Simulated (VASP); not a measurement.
# MgC (F-43m) in VASP: single point with PBE

Aim: the single point of MgC with PBE.

Everything below comes from runs of VASP 6.6.1. Logs are shortened: lines on timing, memory, paths and dates and some standing lists are left out, and cuts for length are marked.

## Step 1: The cell of the first run

It takes space group F-43m (No. 216, cubic). Conventional cell: a = 4.429 Å, b = 4.429 Å, c = 4.429 Å, α = 90.00°, β = 90.00°, γ = 90.00°. Within 2.5 Å of Mg (site symmetry -43m) lie 4 C at 1.92 Å. C (site symmetry -43m) has 4 Mg at 1.92 Å within 2.5 Å.

## Step 2: Single point, PBE

Input file INCAR:

```
PREC = Accurate
ENCUT = 600
EDIFF = 1E-6
ISMEAR = -1
SIGMA = 0.1
LREAL = False
LASPH = True
NELM = 120
ALGO = Normal
ISIF = 2
LWAVE = False
LCHARG = False
GGA = PE
NBANDS = 10
GGA_COMPAT = False
```

Input file KPOINTS:

```
regular mesh
0
Gamma
  13 13 13
```

Input file POSCAR:

```
MgC
1.0
    0.0000000000      2.2146370000      2.2146370000
    2.2146370000      0.0000000000      2.2146370000
    2.2146370000      2.2146370000      0.0000000000
Mg C
1 1
Direct
    0.0000000000      0.0000000000      0.0000000000
    0.2500000000      0.2500000000      0.2500000000
```

Potentials or basis: VASP PAW PBE potentials, release 64 (Mg, C).

Run with:

```sh
$ cat potpaw_PBE.64/Mg/POTCAR potpaw_PBE.64/C/POTCAR > POTCAR
$ mpirun -np 1 vasp_std > vasp.out
```

OUTCAR:

```text
PREC = Accurate
   ENCUT = 600
   EDIFF = 1E-6
   ISMEAR = -1
   LREAL = False
   LASPH = True
   NELM = 120
   ISIF = 2
   GGA = PE

 ion  position               nearest neighbor table
   1  0.000  0.000  0.000-   2 1.92   2 1.92   2 1.92   2 1.92
   2  0.250  0.250  0.250-   1 1.92   1 1.92   1 1.92   1 1.92

  LATTYP: Found a face centered cubic cell.
 ALAT       =     4.4292740000

  Lattice vectors:

 A1 = (   0.0000000000,   2.2146370000,   2.2146370000)
 A2 = (   2.2146370000,   0.0000000000,   2.2146370000)
 A3 = (   2.2146370000,   2.2146370000,   0.0000000000)

Analysis of symmetry for initial positions (statically):
=====================================================================
 Subroutine PRICEL returns:
 Original cell was already a primitive cell.

 Routine SETGRP: Setting up the symmetry group for a
 face centered cubic supercell.

 Subroutine GETGRP returns: Found 24 space group operations
 (whereof 24 operations were pure point group operations)
 out of a pool of 48 trial point group operations.

The static configuration has the point symmetry T_d .

Analysis of symmetry for dynamics (positions and initial velocities):
=====================================================================
 Subroutine PRICEL returns:
 Original cell was already a primitive cell.

 Routine SETGRP: Setting up the symmetry group for a
 face centered cubic supercell.

 Subroutine GETGRP returns: Found 24 space group operations
 (whereof 24 operations were pure point group operations)
 out of a pool of 48 trial point group operations.

The dynamic configuration has the point symmetry T_d .

 Subroutine INISYM returns: Found 24 space group operations
 (whereof 24 operations are pure point group operations),
 and found     1 'primitive' translations

----------------------------------------------------------------------------------------

                                     Primitive cell

  volume of cell :      21.7239

  direct lattice vectors                    reciprocal lattice vectors
     0.000000000  2.214637000  2.214637000    -0.225770634  0.225770634  0.225770634
     2.214637000  0.000000000  2.214637000     0.225770634 -0.225770634  0.225770634
     2.214637000  2.214637000  0.000000000     0.225770634  0.225770634 -0.225770634

  length of vectors
[... 84 lines left out ...]
   EDIFFG = 0.1E-04   stopping-criterion for IOM
   NSW    =      0    number of steps for IOM
   IBRION =     -1    ionic relax: 0-MD 1-quasi-New 2-CG
   NFREE  =      0    steps in history (QN), initial steepest desc. (CG)
   ISIF   =      2    stress and relaxation
   ISYM   =      2    0-nonsym 1-usesym 2-fastsym
   POTIM  = 0.5000    time-step for ionic-motion
   TEBEG  =    0.0;   TEEND  =   0.0 temperature during run
   PSTRESS=    0.0 pullay stress
   NELECT =       6.0000    total number of electrons
   NUPDOWN=      -1.0000    fix difference up-down
   EMIN   =  10.00;   EMAX   =-10.00  energy-range for DOS
   EFERMI =   0.00;   METHOD = LEGACY
   ISMEAR =    -1;   SIGMA  =   0.10  broadening in eV -4-tet -1-fermi 0-gaus
   EFERMI_NEDOS =   21; number of points for ismear=-14 and -15
   IALGO  =     38    algorithm
   IMIX   =      4    mixing-type and parameters
     AMIX     =   0.40;   BMIX     =  1.00
     AMIX_MAG =   1.60;   BMIX_MAG =  1.00
  volume/ion in A,a.u.               =      10.86        73.30
  Fermi-wavevector in a.u.,A,eV,Ry     =   1.066136  2.014705 15.465014  1.136646
  Thomas-Fermi vector in A             =   2.201711
   LORBIT       =      0    0 simple, 1 ext, 2 COOP (PROOUT), +10 PAW based schemes
   GGA     = PE    functional components
   LHFCALC =     F    Hartree Fock is set to
   AEXX    =    0.0000 exact exchange contribution
   IVDW    =     0    specifies the selected vdW correction
   LEPSILON=     F    determine dielectric tensor
   LRPA    =     F    only Hartree local field effects (RPA)
 non-spin polarized calculation
  energy-cutoff  :      600.00
  volume of cell :       21.72
 maximum number of plane-waves:       742
 NGX is ok and might be reduce to    28

 number of electron       6.0000000 magnetization

 Free energy of the ion-electron system (eV)
  ---------------------------------------------------
  ext. energy  EPLUGINS =         0.00000000
  ---------------------------------------------------
  free energy    TOTEN  =        -5.86430968 eV

  energy without entropy =       -5.80274824  energy(sigma->0) =       -5.83352896

 E-fermi :   3.7133     XC(G=0): -10.5570

 val. band max:        3.7009227768   @ k =   0.1538   0.1538   0.0000
 cond. band min:       3.7133623149   @ k =  -0.3846   0.3077   0.0769
 fundamental gap:      0.0124395381
 Fermi energy:         3.7132784927

 k-point     1 :       0.0000    0.0000    0.0000
  band No.  band energies     occupation
      1      -8.2659      2.00000
      2       4.8232      0.00003
      3       4.8232      0.00003
      4       4.8232      0.00003
      5      11.4963      0.00000
      6      18.3807      0.00000
      7      18.3807      0.00000
      8      18.3807      0.00000
      9      21.5880      0.00000
     10      21.5880      0.00000
[... 287 lines left out ...]
 k-point    24 :       0.4615    0.1538    0.0000
  band No.  band energies     occupation
      1      -5.7805      2.00000
      2       0.0569      2.00000
      3       3.7256      0.93826
      4       4.1442      0.02654
      5      12.2993      0.00000
      6      14.7227      0.00000
      7      17.2866      0.00000
      8      17.8820      0.00000
      9      21.8392      0.00000
     10      25.3562      0.00000

 [... further k-points ...]

------------------------ aborting loop because EDIFF is reached ----------------------------------------

  FORCE on cell =-STRESS in cart. coord.  units (eV):
  Direction    XX          YY          ZZ          XY          YZ          ZX
  --------------------------------------------------------------------------------------
  -------------------------------------------------------------------------------------
  Total        8.0883309      8.0883309      8.0883309      0.0000000      0.0000000     -0.0000000
  in kB      596.5293836    596.5293836    596.5293836      0.0000000      0.0000000     -0.0000000
  external PRESSURE =     596.5293836 kB  Pullay stress =       0.0000000 kB

 VOLUME and BASIS-vectors are now :
 -----------------------------------------------------------------------------
  energy-cutoff  :      600.00
  volume of cell :       21.72
      direct lattice vectors                 reciprocal lattice vectors
     0.000000000  2.214637000  2.214637000    -0.225770634  0.225770634  0.225770634
     2.214637000  0.000000000  2.214637000     0.225770634 -0.225770634  0.225770634
     2.214637000  2.214637000  0.000000000     0.225770634  0.225770634 -0.225770634

 POSITION                                       TOTAL-FORCE (eV/Angst)
 -----------------------------------------------------------------------------------
      0.00000      0.00000      0.00000         0.000000      0.000000      0.000000
      1.10732      1.10732      1.10732        -0.000000     -0.000000     -0.000000
 -----------------------------------------------------------------------------------
    total drift:                               -0.000000     -0.000000     -0.000000

  FREE ENERGIE OF THE ION-ELECTRON SYSTEM (eV)
  ---------------------------------------------------
  free  energy   TOTEN  =        -5.8643096783 eV

  energy  without entropy=       -5.8027482428  energy(sigma->0) =       -5.83352896
```

Wall time 23 s (1 thread of Intel Xeon (Emerald Rapids), shared host); peak memory 0.17 GiB.

Results:

```yaml
Free_energy: -5.8643 eV
Pressure: 59.7 GPa
Band_gap_on_the_k_mesh: zero (bands 3 and 4 overlap by 2.23 eV)
```

Caveat: the cell stands under pressure.
